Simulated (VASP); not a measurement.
# La (P6_3/mmc) in VASP: single point with PBEsol

Aim: the single point of La with PBEsol.

Everything below comes from runs of VASP 6.6.1. Logs are shortened: lines on timing, memory, paths and dates and some standing lists are left out, and cuts for length are marked.

**1. The cell of the first run**

Symmetry: P6_3/mmc, No. 194, hexagonal system. The conventional cell has a = 3.750 Å, b = 3.750 Å, c = 6.070 Å, α = 90.00°, β = 90.00°, γ = 120.00°. La (site symmetry -6m2) has 12 La at 3.73 to 3.75 Å within 4.9 Å.

**2. Single point, PBEsol**

Input file POSCAR:

```
La
1.0
    3.7500000000      0.0000000000      0.0000000000
   -1.8750000000      3.2475952642      0.0000000000
    0.0000000000      0.0000000000      6.0700000000
La
2
Direct
    0.6666666667      0.3333333333      0.7500000000
    0.3333333333      0.6666666667      0.2500000000
```

Input file INCAR.step1:

```
SYSTEM = La
PREC     = Accurate       ! precision mode
ENCUT    = 400            ! plane-wave cutoff, eV
EDIFF    = 1E-6           ! SCF threshold, eV
ISMEAR   = -1             ! smearing method
SIGMA    = 0.05           ! smearing width, eV
LREAL    = .False.        ! projectors in reciprocal space
LASPH    = .True.         ! aspherical terms in the spheres
NELM     = 300            ! most SCF steps
ALGO     = Normal         ! electronic algorithm
ISIF     = 2              ! what is computed and relaxed
LWAVE    = .False.        ! write WAVECAR
LCHARG   = .True.         ! write CHGCAR
LMAXMIX  = 6              ! l up to which the mixer works
GGA      = PS             ! functional
NBANDS   = 18             ! bands
GGA_COMPAT= .False.      
NEDOS    = 2001           ! points of the DOS
LORBIT   = 11             ! projections on sites
AMIX     = 0.1          
BMIX     = 1E-4         
AMIX_MAG = 0.4          
BMIX_MAG = 1E-4         
KPAR     = 4
```

Input file KPOINTS.step1:

```
Automatic mesh
0
Gamma
  8 8 5
  0 0 0
```

Input file INCAR.step2:

```
SYSTEM = La
PREC     = Accurate       ! precision mode
ENCUT    = 400            ! plane-wave cutoff, eV
EDIFF    = 1E-6           ! SCF threshold, eV
ISMEAR   = -5             ! smearing method
SIGMA    = 0.05           ! smearing width, eV
LREAL    = .False.        ! projectors in reciprocal space
LASPH    = .True.         ! aspherical terms in the spheres
NELM     = 200            ! most SCF steps
ALGO     = Normal         ! electronic algorithm
ISIF     = 2              ! what is computed and relaxed
LWAVE    = .False.        ! write WAVECAR
LCHARG   = .False.        ! write CHGCAR
LMAXMIX  = 6              ! l up to which the mixer works
GGA      = PS             ! functional
LORBIT   = 10             ! projections on sites
NEDOS    = 1001           ! points of the DOS
ICHARG   = 11             ! starting density
GGA_COMPAT= .False.      
KPAR     = 4
```

Input file KPOINTS.step2:

```
Automatic mesh
0
Gamma
  12 12 8
  0 0 0
```

Potentials or basis: VASP PAW PBE potentials, release 64 (La).

On the command line:

```sh
cat potpaw_PBE.64/La/POTCAR > POTCAR
cp INCAR.step1 INCAR
cp KPOINTS.step1 KPOINTS
mpirun -np 4 vasp_std > vasp.out
cp INCAR.step2 INCAR
cp KPOINTS.step2 KPOINTS
mpirun -np 4 vasp_std > vasp.out
```

OUTCAR:

```text
SYSTEM = La
   PREC = Accurate
   ENCUT = 400
   EDIFF = 1E-6
   ISMEAR = -5
   LREAL = .False.
   LASPH = .True.
   NELM = 200
   ISIF = 2
   GGA = PS
   LORBIT = 10
   ICHARG = 11

 ion  position               nearest neighbor table
   1  0.667  0.333  0.750-
   2  0.333  0.667  0.250-

  LATTYP: Found a hexagonal cell.
 ALAT       =     3.7500000000
 C/A-ratio  =     1.6186666667

  Lattice vectors:

 A1 = (   3.7500000000,   0.0000000000,   0.0000000000)
 A2 = (  -1.8750000000,   3.2475952642,   0.0000000000)
 A3 = (   0.0000000000,   0.0000000000,   6.0700000000)

Analysis of symmetry for initial positions (statically):
=====================================================================
 Subroutine PRICEL returns:
 Original cell was already a primitive cell.

 Routine SETGRP: Setting up the symmetry group for a
 hexagonal supercell.

 Subroutine GETGRP returns: Found 24 space group operations
 (whereof 12 operations were pure point group operations)
 out of a pool of 24 trial point group operations.

The static configuration has the point symmetry D_3d.
 The point group associated with its full space group is D_6h.

Analysis of symmetry for dynamics (positions and initial velocities):
=====================================================================
 Subroutine PRICEL returns:
 Original cell was already a primitive cell.

 Routine SETGRP: Setting up the symmetry group for a
 hexagonal supercell.

 Subroutine GETGRP returns: Found 24 space group operations
 (whereof 12 operations were pure point group operations)
 out of a pool of 24 trial point group operations.

The dynamic configuration has the point symmetry D_3d.
 The point group associated with its full space group is D_6h.

 Subroutine INISYM returns: Found 24 space group operations
 (whereof 12 operations are pure point group operations),
 and found     1 'primitive' translations

----------------------------------------------------------------------------------------

                                     Primitive cell

  volume of cell :      73.9234

  direct lattice vectors                    reciprocal lattice vectors
     3.750000000  0.000000000  0.000000000     0.266666667  0.153960072  0.000000000
    -1.875000000  3.247595264  0.000000000     0.000000000  0.307920144  0.000000000
     0.000000000  0.000000000  6.070000000     0.000000000  0.000000000  0.164744646

  length of vectors
     3.750000000  3.750000000  6.070000000     0.307920144  0.307920144  0.164744646

  position of ions in fractional coordinates (direct lattice)
     0.666666667  0.333333333  0.750000000
     0.333333333  0.666666667  0.250000000

  ion indices of the primitive-cell ions
   primitive index   ion index
                 1           1
                 2           2

----------------------------------------------------------------------------------------

 KPOINTS: Automatic mesh

Automatic generation of k-mesh.
 Grid dimensions read from file:
 generate k-points for:   12   12    8

 Generating k-lattice:

  Cartesian coordinates                     Fractional coordinates (reciprocal lattice)
     0.022222222  0.012830006  0.000000000     0.083333333  0.000000000  0.000000000
     0.000000000  0.025660012  0.000000000     0.000000000  0.083333333  0.000000000
     0.000000000  0.000000000  0.020593081     0.000000000  0.000000000  0.125000000

  Length of vectors
     0.025660012  0.025660012  0.020593081

  Shift w.r.t. Gamma in fractional coordinates (k-lattice)
     0.000000000  0.000000000  0.000000000

 TETIRR: Found   1172 inequivalent tetrahedra from     6912

 Subroutine IBZKPT returns following result:
 ===========================================

 Found     95 irreducible k-points:

 Following reciprocal coordinates:
            Coordinates               Weight
  0.000000  0.000000  0.000000      1.000000
  0.083333  0.000000  0.000000      6.000000
  0.166667  0.000000  0.000000      6.000000
  0.250000  0.000000  0.000000      6.000000
  0.333333  0.000000  0.000000      6.000000
  0.416667  0.000000  0.000000      6.000000
[... 16 lines left out ...]
  0.250000  0.000000  0.125000     12.000000
  0.333333  0.000000  0.125000     12.000000
 [... further k-points ...]
   k-points           NKPTS =     95   k-points in BZ     NKDIM =     95   number of bands    NBANDS=     15
   number of dos      NEDOS =   1001   number of ions     NIONS =      2
   total plane-waves  NPLWV =  23040
   dimension x,y,z NGX =    24 NGY =   24 NGZ =   40
   dimension x,y,z NGXF=    48 NGYF=   48 NGZF=   80
   ions per type =               2
   NGX,Y,Z   is equivalent  to a cutoff of  10.64, 10.64, 10.96 a.u.
   NGXF,Y,Z  is equivalent  to a cutoff of  21.28, 21.28, 21.91 a.u.
 SYSTEM =  La
   PREC   = accura    normal or accurate (medium, high low for compatibility)
   ISTART =      0    job   : 0-new  1-cont  2-samecut
   ICHARG =     11    charge: 1-file 2-atom 10-const
   ISPIN  =      1    spin polarized calculation?
   LNONCOLLINEAR =      F non collinear calculations
   LSORBIT =      F    spin-orbit coupling
   LASPH  =      T    aspherical Exc in radial PAW
   ENCUT  =  400.0 eV  29.40 Ry    5.42 a.u.   6.12  6.12  9.90*2*pi/ulx,y,z
   NELM   =    200;   NELMIN=  2; NELMDL=  0     # of ELM steps
   EDIFF  = 0.1E-05   stopping-criterion for ELM
   LREAL  =      F    real-space projection
   EDIFFG = 0.1E-04   stopping-criterion for IOM
   NSW    =      0    number of steps for IOM
   IBRION =     -1    ionic relax: 0-MD 1-quasi-New 2-CG
   NFREE  =      0    steps in history (QN), initial steepest desc. (CG)
   ISIF   =      2    stress and relaxation
   ISYM   =      2    0-nonsym 1-usesym 2-fastsym
   POTIM  = 0.5000    time-step for ionic-motion
   TEBEG  =    0.0;   TEEND  =   0.0 temperature during run
   PSTRESS=    0.0 pullay stress
   NELECT =      22.0000    total number of electrons
   NUPDOWN=      -1.0000    fix difference up-down
   EMIN   =  10.00;   EMAX   =-10.00  energy-range for DOS
   EFERMI =   0.00;   METHOD = LEGACY
   ISMEAR =    -5;   SIGMA  =   0.05  broadening in eV -4-tet -1-fermi 0-gaus
   EFERMI_NEDOS =   21; number of points for ismear=-14 and -15
   IALGO  =     38    algorithm
   IMIX   =      4    mixing-type and parameters
     AMIX     =   0.40;   BMIX     =  1.00
     AMIX_MAG =   1.60;   BMIX_MAG =  1.00
  volume/ion in A,a.u.               =      36.96       249.43
  Fermi-wavevector in a.u.,A,eV,Ry     =   1.093004  2.065478 16.254307  1.194658
  Thomas-Fermi vector in A             =   2.229281
   LORBIT       =     10    0 simple, 1 ext, 2 COOP (PROOUT), +10 PAW based schemes
   GGA     = PS    functional components
   LHFCALC =     F    Hartree Fock is set to
   AEXX    =    0.0000 exact exchange contribution
   IVDW    =     0    specifies the selected vdW correction
   LEPSILON=     F    determine dielectric tensor
   LRPA    =     F    only Hartree local field effects (RPA)
 non-spin polarized calculation
 Fermi weights with tetrahedron method with Bloechl corrections
  energy-cutoff  :      400.00
  volume of cell :       73.92
 maximum number of plane-waves:      1362

 number of electron      22.0000001 magnetization

 Free energy of the ion-electron system (eV)
  ---------------------------------------------------
  ext. energy  EPLUGINS =         0.00000000
  ---------------------------------------------------
  free energy    TOTEN  =       -10.59619618 eV

  energy without entropy =      -10.59619618  energy(sigma->0) =      -10.59619618

 E-fermi :   7.7573     XC(G=0):  -9.7038

 val. band max:        7.8116669555   @ k =   0.3333   0.3333   0.0000
 cond. band min:       7.6592807582   @ k =   0.2500   0.2500   0.0000
 fundamental gap:     -0.1523861973
 Fermi energy:         7.7572567760

 k-point     1 :       0.0000    0.0000    0.0000
  band No.  band energies     occupation
      1     -25.0665      2.00000
      2     -24.8591      2.00000
      3      -9.4159      2.00000
      4      -8.1858      2.00000
      5      -8.1858      2.00000
      6      -7.9959      2.00000
      7      -7.9959      2.00000
      8      -7.9712      2.00000
      9       4.5280      2.00000
     10       5.9773      2.00000
     11       8.8720      0.00000
     12       9.0955      0.00000
     13       9.0993      0.00000
     14       9.3379      0.00000
     15       9.4293      0.00000

 k-point     2 :       0.0833    0.0000    0.0000
  band No.  band energies     occupation
      1     -25.0550      2.00000
      2     -24.8537      2.00000
      3      -9.3861      2.00000
      4      -8.2640      2.00000
      5      -8.2103      2.00000
      6      -8.0764      2.00000
      7      -8.0057      2.00000
      8      -7.9835      2.00000
      9       4.7150      2.00000
     10       6.1501      2.00000
     11       8.4873      0.00000
     12       9.1397      0.00000
     13       9.1617      0.00000
     14       9.1791      0.00000
     15       9.3138      0.00000

 k-point     3 :       0.1667    0.0000    0.0000
  band No.  band energies     occupation
      1     -25.0230      2.00000
      2     -24.8393      2.00000
      3      -9.3002      2.00000
      4      -8.4740      2.00000
      5      -8.2863      2.00000
      6      -8.2738      2.00000
      7      -8.0349      2.00000
      8      -8.0211      2.00000
      9       5.2155      2.00000
     10       6.5559      2.00000
     11       8.0483     -0.00834
     12       8.5398      0.00000
     13       8.8328      0.00000
     14       9.1422      0.00000
     15       9.3851      0.00000
[... 343 lines left out ...]
 k-point    23 :       0.2500    0.0000    0.1250
  band No.  band energies     occupation
      1     -24.9713      2.00000
      2     -24.8273      2.00000
      3      -9.1569      2.00000
      4      -8.7238      2.00000
      5      -8.5826      2.00000
      6      -8.3451      2.00000
      7      -8.0988      2.00000
      8      -8.0889      2.00000
      9       5.8861      2.00000
     10       6.7858      2.00000
     11       7.7457      1.35261
     12       8.0521      0.00000
     13       8.5472      0.00000
     14       9.1424      0.00000
     15       9.3035      0.00000

 k-point    24 :       0.3333    0.0000    0.1250
  band No.  band energies     occupation
      1     -24.9226      2.00000
      2     -24.8111      2.00000
      3      -9.1195      2.00000
      4      -8.9038      2.00000
      5      -8.8062      2.00000
      6      -8.4211      2.00000
      7      -8.1762      2.00000
      8      -8.1353      2.00000
      9       6.1955      2.00000
     10       6.5822      2.00000
     11       7.3457      2.00420
     12       8.1231     -0.01096
     13       8.9198      0.00000
     14       9.1762      0.00000
     15       9.2791      0.00000

 [... further k-points ...]

------------------------ aborting loop because EDIFF is reached ----------------------------------------

  FORCE on cell =-STRESS in cart. coord.  units (eV):
  Direction    XX          YY          ZZ          XY          YZ          ZX
  --------------------------------------------------------------------------------------
  -------------------------------------------------------------------------------------
  Total       -0.6802378     -0.6802378     -0.9486585      0.0000000     -0.0000000      0.0000000
  in kB      -14.7431220    -14.7431220    -20.5607348      0.0000000     -0.0000000      0.0000000
  external PRESSURE =     -16.6823263 kB  Pullay stress =       0.0000000 kB

 VOLUME and BASIS-vectors are now :
 -----------------------------------------------------------------------------
  energy-cutoff  :      400.00
  volume of cell :       73.92
      direct lattice vectors                 reciprocal lattice vectors
     3.750000000  0.000000000  0.000000000     0.266666667  0.153960072  0.000000000
    -1.875000000  3.247595264  0.000000000     0.000000000  0.307920144  0.000000000
     0.000000000  0.000000000  6.070000000     0.000000000  0.000000000  0.164744646

 POSITION                                       TOTAL-FORCE (eV/Angst)
 -----------------------------------------------------------------------------------
      1.87500      1.08253      4.55250        -0.000000      0.000000      0.000000
     -0.00000      2.16506      1.51750         0.000000     -0.000000      0.000000
 -----------------------------------------------------------------------------------
    total drift:                                0.000000     -0.000000      0.000000

  FREE ENERGIE OF THE ION-ELECTRON SYSTEM (eV)
  ---------------------------------------------------
  free  energy   TOTEN  =       -10.5961961795 eV

  energy  without entropy=      -10.5961961795  energy(sigma->0) =      -10.59619618

 total charge

# of ion       s       p       d       f       tot
--------------------------------------------------
    1        2.100   5.537   0.881   0.082   8.600
    2        2.100   5.537   0.881   0.082   8.600
--------------------------------------------------
tot          4.199  11.075   1.761   0.164  17.200
```

Run time: 28 s. Hardware: 4 MPI ranks of Intel Xeon Platinum 8259CL at 2.50GHz (Skylake/Cascade Lake), shared host; peak memory 0.2 GiB.

Results:

* Valence electrons inside the program's atomic spheres: La 8.60

Caveat: the PAW data sets were made with another functional, which shifts forces and pressure a little; spin-orbit coupling is left out, which moves the levels of the heavy elements.
